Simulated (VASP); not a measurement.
# Pb3O2 (P-3m1) in VASP: notebook

Runs on Pb3O2. Level: PBE. Tasks: single point, relaxation of cell and atoms.

Program: VASP 6.6.1. These are calculated values, not measurements. Logs are shortened: lines on timing, memory, paths and dates and some standing lists are left out, and cuts for length are marked.

## 1. The cell of the first run

It takes space group P-3m1 (No. 164, trigonal). The conventional cell has a = 3.563 Å, b = 3.563 Å, c = 9.474 Å, α = 90.00°, β = 90.00°, γ = 120.00°. Within 3.6 Å of Pb (site symmetry -3m) lie 6 O at 2.66 Å and 6 Pb at 3.56 Å. Within 3.4 Å of Pb (site symmetry 3m) lie 3 O at 2.56 Å. O (site symmetry 3m) has 6 Pb at 2.56 to 2.66 Å within 3.4 Å.

## 2. Single point, PBE

INCAR

```
ALGO     = Normal         # electronic algorithm
EDIFF    = 1E-6           # SCF threshold, eV
ENCUT    = 520            # plane-wave cutoff, eV
GGA      = PE             # functional
ISIF     = 2              # what is computed and relaxed
ISMEAR   = 0              # smearing method
LASPH    = T              # aspherical terms in the spheres
LCHARG   = F              # write CHGCAR
LREAL    = F              # projectors in reciprocal space
LWAVE    = F              # write WAVECAR
NBANDS   = 35             # bands
NELM     = 80             # most SCF steps
PREC     = Accurate       # precision mode
SIGMA    = 0.1            # smearing width, eV
```

KPOINTS

```
k-points
0
Gamma
  6 6 4
```

POSCAR

```
Pb3O2
1.0
    3.5634382096      0.0000000000      0.0000000000
   -1.7817191048      3.0860280143      0.0000000000
    0.0000000000      0.0000000000      9.4743693226
Pb O
3 2
Direct
    0.0000000000      0.0000000000      0.0000000000
    0.3333333333      0.6666666667      0.6620061686
    0.6666666667      0.3333333333      0.3379938314
    0.3333333333      0.6666666667      0.1778901252
    0.6666666667      0.3333333333      0.8221098748
```

Potentials or basis: VASP PAW PBE potentials, release 64 (Pb_d, O).

On the command line:

```bash
$ cat potpaw_PBE.64/Pb_d/POTCAR potpaw_PBE.64/O/POTCAR > POTCAR
$ mpirun -np 1 vasp_std > vasp.out
```

OUTCAR:

```text
EDIFF = 1E-6
   ENCUT = 520
   GGA = PE
   ISIF = 2
   ISMEAR = 0
   LASPH = T
   LREAL = F
   NELM = 80
   PREC = Accurate

 ion  position               nearest neighbor table
   1  0.000  0.000  0.000-   4 2.66   5 2.66   4 2.66   5 2.66   5 2.66   4 2.66   2 3.81   3 3.81
                             2 3.81   3 3.81   2 3.81   3 3.81
   2  0.333  0.667  0.662-   5 2.56   5 2.56   5 2.56   3 3.70   3 3.70   3 3.70   1 3.81   1 3.81
                             1 3.81
   3  0.667  0.333  0.338-   4 2.56   4 2.56   4 2.56   2 3.70   2 3.70   2 3.70   1 3.81   1 3.81
                             1 3.81
   4  0.333  0.667  0.178-   3 2.56   3 2.56   3 2.56   1 2.66   1 2.66   1 2.66
   5  0.667  0.333  0.822-   2 2.56   2 2.56   2 2.56   1 2.66   1 2.66   1 2.66

  LATTYP: Found a hexagonal cell.
 ALAT       =     3.5634382096
 C/A-ratio  =     2.6587718842

  Lattice vectors:

 A1 = (   3.5634382096,   0.0000000000,   0.0000000000)
 A2 = (  -1.7817191048,   3.0860280143,   0.0000000000)
 A3 = (   0.0000000000,   0.0000000000,   9.4743693226)

Analysis of symmetry for initial positions (statically):
=====================================================================
 Subroutine PRICEL returns:
 Original cell was already a primitive cell.

 Routine SETGRP: Setting up the symmetry group for a
 hexagonal supercell.

 Subroutine GETGRP returns: Found 12 space group operations
 (whereof 12 operations were pure point group operations)
 out of a pool of 24 trial point group operations.

The static configuration has the point symmetry D_3d.

Analysis of symmetry for dynamics (positions and initial velocities):
=====================================================================
 Subroutine PRICEL returns:
 Original cell was already a primitive cell.

 Routine SETGRP: Setting up the symmetry group for a
 hexagonal supercell.

 Subroutine GETGRP returns: Found 12 space group operations
 (whereof 12 operations were pure point group operations)
 out of a pool of 24 trial point group operations.

The dynamic configuration has the point symmetry D_3d.

 Subroutine INISYM returns: Found 12 space group operations
 (whereof 12 operations are pure point group operations),
 and found     1 'primitive' translations

----------------------------------------------------------------------------------------

                                     Primitive cell

  volume of cell :     104.1884

  direct lattice vectors                    reciprocal lattice vectors
     3.563438210  0.000000000  0.000000000     0.280627849  0.162020564  0.000000000
    -1.781719105  3.086028014  0.000000000     0.000000000  0.324041128  0.000000000
     0.000000000  0.000000000  9.474369323     0.000000000  0.000000000  0.105547923

  length of vectors
     3.563438210  3.563438210  9.474369323     0.324041128  0.324041128  0.105547923

  position of ions in fractional coordinates (direct lattice)
     0.000000000  0.000000000  0.000000000
     0.333333333  0.666666667  0.662006169
     0.666666667  0.333333333  0.337993831
     0.333333333  0.666666667  0.177890125
     0.666666667  0.333333333  0.822109875

  ion indices of the primitive-cell ions
   primitive index   ion index
                 1           1
                 2           2
                 3           3
                 4           4
                 5           5

----------------------------------------------------------------------------------------

 KPOINTS: k-points

Automatic generation of k-mesh.
 Grid dimensions read from file:
 generate k-points for:    6    6    4

 Generating k-lattice:

  Cartesian coordinates                     Fractional coordinates (reciprocal lattice)
     0.046771308  0.027003427  0.000000000     0.166666667  0.000000000  0.000000000
     0.000000000  0.054006855  0.000000000     0.000000000  0.166666667  0.000000000
     0.000000000  0.000000000  0.026386981     0.000000000  0.000000000  0.250000000

  Length of vectors
     0.054006855  0.054006855  0.026386981

  Shift w.r.t. Gamma in fractional coordinates (k-lattice)
     0.000000000  0.000000000  0.000000000

 Subroutine IBZKPT returns following result:
 ===========================================

 Found     24 irreducible k-points:

 Following reciprocal coordinates:
            Coordinates               Weight
  0.000000  0.000000  0.000000      1.000000
  0.166667 -0.000000  0.000000      6.000000
  0.333333  0.000000  0.000000      6.000000
  0.500000 -0.000000  0.000000      3.000000
  0.166667  0.166667  0.000000      6.000000
  0.333333  0.166667  0.000000     12.000000
[... 16 lines left out ...]
  0.333333  0.166667  0.500000     12.000000
  0.333333  0.333333  0.500000      2.000000
   k-points           NKPTS =     24   k-points in BZ     NKDIM =     24   number of bands    NBANDS=     35
   number of dos      NEDOS =    301   number of ions     NIONS =      5
   total plane-waves  NPLWV =  54880
   dimension x,y,z NGX =    28 NGY =   28 NGZ =   70
   dimension x,y,z NGXF=    56 NGYF=   56 NGZF=  140
   ions per type =               3   2
   NGX,Y,Z   is equivalent  to a cutoff of  13.06, 13.06, 12.28 a.u.
   NGXF,Y,Z  is equivalent  to a cutoff of  26.13, 26.13, 24.57 a.u.
 SYSTEM =  unknown system
   PREC   = accura    normal or accurate (medium, high low for compatibility)
   ISTART =      0    job   : 0-new  1-cont  2-samecut
   ICHARG =      2    charge: 1-file 2-atom 10-const
   ISPIN  =      1    spin polarized calculation?
   LNONCOLLINEAR =      F non collinear calculations
   LSORBIT =      F    spin-orbit coupling
   LASPH  =      T    aspherical Exc in radial PAW
   ENCUT  =  520.0 eV  38.22 Ry    6.18 a.u.   6.63  6.63 17.62*2*pi/ulx,y,z
   NELM   =     80;   NELMIN=  2; NELMDL= -5     # of ELM steps
   EDIFF  = 0.1E-05   stopping-criterion for ELM
   LREAL  =      F    real-space projection
   EDIFFG = 0.1E-04   stopping-criterion for IOM
   NSW    =      0    number of steps for IOM
   IBRION =     -1    ionic relax: 0-MD 1-quasi-New 2-CG
   NFREE  =      0    steps in history (QN), initial steepest desc. (CG)
   ISIF   =      2    stress and relaxation
   ISYM   =      2    0-nonsym 1-usesym 2-fastsym
   POTIM  = 0.5000    time-step for ionic-motion
   TEBEG  =    0.0;   TEEND  =   0.0 temperature during run
   PSTRESS=    0.0 pullay stress
   NELECT =      54.0000    total number of electrons
   NUPDOWN=      -1.0000    fix difference up-down
   EMIN   =  10.00;   EMAX   =-10.00  energy-range for DOS
   EFERMI =   0.00;   METHOD = LEGACY
   ISMEAR =     0;   SIGMA  =   0.10  broadening in eV -4-tet -1-fermi 0-gaus
   EFERMI_NEDOS =   21; number of points for ismear=-14 and -15
   IALGO  =     38    algorithm
   IMIX   =      4    mixing-type and parameters
     AMIX     =   0.40;   BMIX     =  1.00
     AMIX_MAG =   1.60;   BMIX_MAG =  1.00
  volume/ion in A,a.u.               =      20.84       140.62
  Fermi-wavevector in a.u.,A,eV,Ry     =   1.315022  2.485031 23.528314  1.729282
  Thomas-Fermi vector in A             =   2.445234
   LORBIT       =      0    0 simple, 1 ext, 2 COOP (PROOUT), +10 PAW based schemes
   GGA     = PE    functional components
   LHFCALC =     F    Hartree Fock is set to
   AEXX    =    0.0000 exact exchange contribution
   IVDW    =     0    specifies the selected vdW correction
   LEPSILON=     F    determine dielectric tensor
   LRPA    =     F    only Hartree local field effects (RPA)
 non-spin polarized calculation
 Gauss-broadening in eV      SIGMA  =   0.10
  energy-cutoff  :      520.00
  volume of cell :      104.19
 maximum number of plane-waves:      2856
 NGX is ok and might be reduce to    28

 number of electron      53.9999996 magnetization

 Free energy of the ion-electron system (eV)
  ---------------------------------------------------
  ext. energy  EPLUGINS =         0.00000000
  ---------------------------------------------------
  free energy    TOTEN  =       -23.84448484 eV

  energy without entropy =      -23.84015514  energy(sigma->0) =      -23.84231999

 E-fermi :   7.1459     XC(G=0): -10.4043

 val. band max:        7.1260793174   @ k =   0.5000  -0.0000   0.5000
 cond. band min:       7.2960751762   @ k =   0.3333   0.1667   0.5000
 fundamental gap:      0.1699958588
 Fermi energy:         7.1459065665

 k-point     1 :       0.0000    0.0000    0.0000
  band No.  band energies     occupation
      1     -11.4013      2.00000
      2     -11.1736      2.00000
      3     -10.2039      2.00000
      4     -10.1977      2.00000
      5     -10.1504      2.00000
      6     -10.1504      2.00000
[... 27 lines left out ...]
     34      14.5472      0.00000
     35      14.5472      0.00000

 k-point     2 :       0.1667   -0.0000    0.0000
  band No.  band energies     occupation
      1     -11.3637      2.00000
      2     -11.2713      2.00000
      3     -10.1963      2.00000
      4     -10.1760      2.00000
      5     -10.1449      2.00000
      6     -10.1265      2.00000
[... 27 lines left out ...]
     34      13.2760      0.00000
     35      13.7323      0.00000

 k-point     3 :       0.3333    0.0000    0.0000
  band No.  band energies     occupation
      1     -11.4523      2.00000
      2     -11.2781      2.00000
      3     -10.2388      2.00000
      4     -10.1773      2.00000
      5     -10.1603      2.00000
      6     -10.1119      2.00000
[... 27 lines left out ...]
     34      12.1785      0.00000
     35      12.6503      0.00000

 k-point     4 :       0.5000   -0.0000    0.0000
  band No.  band energies     occupation
      1     -11.5168      2.00000
      2     -11.2579      2.00000
      3     -10.2638      2.00000
      4     -10.1923      2.00000
      5     -10.1870      2.00000
      6     -10.1105      2.00000
[... 27 lines left out ...]
     34      12.0154      0.00000
     35      12.1953      0.00000

 k-point     5 :       0.1667    0.1667    0.0000
  band No.  band energies     occupation
      1     -11.3810      2.00000
      2     -11.3267      2.00000
      3     -10.1788      2.00000
      4     -10.1657      2.00000
      5     -10.1357      2.00000
      6     -10.1216      2.00000
[... 638 lines left out ...]
 k-point    22 :       0.1667    0.1667    0.5000
  band No.  band energies     occupation
      1     -11.3797      2.00000
      2     -11.3282      2.00000
      3     -10.1827      2.00000
      4     -10.1737      2.00000
      5     -10.1301      2.00000
      6     -10.1235      2.00000
[... 27 lines left out ...]
     34      11.8705      0.00000
     35      12.5331      0.00000

 k-point    23 :       0.3333    0.1667    0.5000
  band No.  band energies     occupation
      1     -11.4603      2.00000
      2     -11.3127      2.00000
      3     -10.2004      2.00000
      4     -10.1547      2.00000
      5     -10.1521      2.00000
      6     -10.1281      2.00000
[... 27 lines left out ...]
     34      11.6061      0.00000
     35      11.8518      0.00000

 k-point    24 :       0.3333    0.3333    0.5000
  band No.  band energies     occupation
      1     -11.3940      2.00000
      2     -11.3940      2.00000
      3     -10.1670      2.00000
      4     -10.1226      2.00000
      5     -10.1226      2.00000
      6     -10.1007      2.00000
[... 27 lines left out ...]
     34      11.3445      0.00000
     35      11.3906      0.00000

------------------------ aborting loop because EDIFF is reached ----------------------------------------

  FORCE on cell =-STRESS in cart. coord.  units (eV):
  Direction    XX          YY          ZZ          XY          YZ          ZX
  --------------------------------------------------------------------------------------
  -------------------------------------------------------------------------------------
  Total        0.0344833      0.0344833      0.0190676      0.0000000      0.0000000      0.0000000
  in kB        0.5302738      0.5302738      0.2932164      0.0000000      0.0000000      0.0000000
  external PRESSURE =       0.4512547 kB  Pullay stress =       0.0000000 kB

 VOLUME and BASIS-vectors are now :
 -----------------------------------------------------------------------------
  energy-cutoff  :      520.00
  volume of cell :      104.19
      direct lattice vectors                 reciprocal lattice vectors
     3.563438210  0.000000000  0.000000000     0.280627849  0.162020564  0.000000000
    -1.781719105  3.086028014  0.000000000     0.000000000  0.324041128  0.000000000
     0.000000000  0.000000000  9.474369323     0.000000000  0.000000000  0.105547923

 POSITION                                       TOTAL-FORCE (eV/Angst)
 -----------------------------------------------------------------------------------
      0.00000      0.00000      0.00000        -0.000000      0.000000     -0.000000
     -0.00000      2.05735      6.27209         0.000000     -0.000000      0.019283
      1.78172      1.02868      3.20228        -0.000000      0.000000     -0.019283
     -0.00000      2.05735      1.68540         0.000000      0.000000      0.001620
      1.78172      1.02868      7.78897        -0.000000      0.000000     -0.001620
 -----------------------------------------------------------------------------------
    total drift:                               -0.000000      0.000000      0.000000

  FREE ENERGIE OF THE ION-ELECTRON SYSTEM (eV)
  ---------------------------------------------------
  free  energy   TOTEN  =       -23.8444848391 eV

  energy  without entropy=      -23.8401551442  energy(sigma->0) =      -23.84231999
```

It took 45 s on 1 thread of AMD EPYC 9R45 (Zen 5), shared host; peak memory 0.22 GiB.

What came out:

* Free energy: -23.8445 eV
* Pressure: 0.0 GPa
* Largest force: 0.019 eV/Å
* Band gap on the k mesh: zero (bands 27 and 28 overlap by 1.29 eV)

Forces in eV/Å, atoms in the order of the input:
```
Pb   0.000  0.000  0.000
Pb   0.000  0.000  0.019
Pb   0.000  0.000 -0.019
O    0.000  0.000  0.002
O    0.000  0.000 -0.002
```

Caveat: spin-orbit coupling is left out, which moves the levels of the heavy elements.

## 3. Single point, PBE

This run uses another cell than the first one, of 21.05 Å³/atom.

INCAR

```
ALGO     = Normal         # electronic algorithm
EDIFF    = 1E-6           # SCF threshold, eV
ENCUT    = 520            # plane-wave cutoff, eV
GGA      = PE             # functional
ISIF     = 2              # what is computed and relaxed
ISMEAR   = 0              # smearing method
LASPH    = True           # aspherical terms in the spheres
LCHARG   = True           # write CHGCAR
LELF     = True           # ELF
LREAL    = False          # projectors in reciprocal space
LVHAR    = True         
LWAVE    = False          # write WAVECAR
NBANDS   = 35             # bands
NELM     = 60             # most SCF steps
PREC     = Accurate       # precision mode
SIGMA    = 0.1            # smearing width, eV
```

KPOINTS is that of step 2.

POSCAR

```
Pb3O2
1.0
    4.2747239194      0.0000000000      0.0000000000
   -2.1373619597      3.7020195084      0.0000000000
    0.0000000000      0.0000000000      6.6507760472
Pb O
3 2
Direct
    0.0000000000      0.0000000000      0.0000000000
    0.3333333333      0.6666666667      0.6450000000
    0.6666666667      0.3333333333      0.3550000000
    0.3333333333      0.6666666667      0.2450000000
    0.6666666667      0.3333333333      0.7550000000
```

Potentials or basis: VASP PAW PBE potentials, release 64 (Pb_d, O).

On the command line:

```bash
$ cat potpaw_PBE.64/Pb_d/POTCAR potpaw_PBE.64/O/POTCAR > POTCAR
$ mpirun -np 1 vasp_std > vasp.out
```

It took 58 s on 1 thread of AMD EPYC 9R45 (Zen 5), shared host; peak memory 0.22 GiB.

Results (log left out):

```yaml
Free_energy: -22.1894 eV
Pressure: 3.4 GPa
Largest_force: 0.733 eV/Å
Band_gap_on_the_k_mesh: zero (bands 27 and 28 overlap by 1.97 eV)
```

Forces in eV/Å, atoms in the order of the input:
```
Pb   0.000  0.000  0.000
Pb   0.000  0.000  0.733
Pb   0.000  0.000 -0.733
O    0.000  0.000 -0.496
O    0.000  0.000  0.496
```

Stress tensor (GPa, compression positive):
```
1.69 0.00 0.00
0.00 1.69 0.00
0.00 0.00 6.77
```

Levels at points of the mesh, in eV from the Fermi level:
| k point | band 25 | band 26 | band 27 | band 28 | band 29 | band 30 |
| --- | --- | --- | --- | --- | --- | --- |
| (0.00, 0.00, 0.00) | -3.33 | -2.13 | 1.22 | 1.33 | 1.33 | 1.67 |
| (0.50, 0.00, 0.00) | -3.16 | -2.01 | -0.72 | 0.29 | 0.67 | 1.87 |
| (0.00, 0.00, 0.50) | -3.51 | -2.90 | -0.14 | 0.74 | 0.74 | 2.96 |
| (0.50, 0.00, 0.50) | -3.05 | -2.37 | -1.76 | 0.59 | 1.14 | 1.87 |

Caveat: the stress differs along the axes, from 2 to 7 GPa; spin-orbit coupling is left out, which moves the levels of the heavy elements.

(Part 1 of 2 ends here.)

The gap in the log of VASP goes by the Fermi energy; the results here count the filled bands.